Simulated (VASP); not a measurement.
V:

```xyz
2
Lattice="0.0000 2.6527 2.6527 2.6527 0.0000 2.6527 2.6527 2.6527 0.0000" Properties=species:S:1:pos:R:3 pbc="T T T"
V     0.6632    0.6632    0.6632
V     4.6422    4.6422    4.6422
```

This isn't the form of V at room conditions, which is bcc.

| Item | Value |
| --- | --- |
| Program | VASP 6.6.1 |
| Task | relaxation of cell and atoms |
| Functional | revPBE |
| Potentials or basis | VASP PAW PBE potentials, release 64 (V_sv) |
| Cutoff | 500 eV |
| k mesh | 10 × 10 × 10 |
| Occupations | fermi-dirac, width 0.1 eV |
| Spin | no spin polarisation |

At the start: pressure 2.5 GPa; volume 18.67 Å³/atom.

Problem. How do energy, volume and symmetry change on relaxing?

Solution. Over 3 steps the energy falls by 5.6 meV/atom and the volume is 19.40 Å³/atom (+3.9 %); space group Fd-3m (No. 227, to 0.1 Å) before and after.

Step by step:
```
step  energy change (eV)  largest force (eV/Å)  pressure (GPa)  volume (Å³)
   1              0.0000                0.0000            2.55        37.33
   2             -0.0112                0.0000           -0.26        38.96
   3             -0.0113                0.0000            0.02        38.79
```

Final structure:
```yaml
crystal:
  lattice:
    - [0.00000, 2.68686, 2.68686]
    - [2.68686, 0.00000, 2.68686]
    - [2.68686, 2.68686, 0.00000]
  atoms:
    - { symbol: V, position: [0.12500, 0.12500, 0.12500] }
    - { symbol: V, position: [0.87500, 0.87500, 0.87500] }
```

Caveat: the PAW data sets were made with another functional, which shifts forces and pressure a little.

Run time: the revPBE cell relaxation behind this (2 atoms in its input) took 2.1 min of wall time on one MPI rank of Intel Xeon (Emerald Rapids). Command: `mpirun -np 1 vasp_std > vasp.out`. The host was shared with other jobs, which can slow a run.
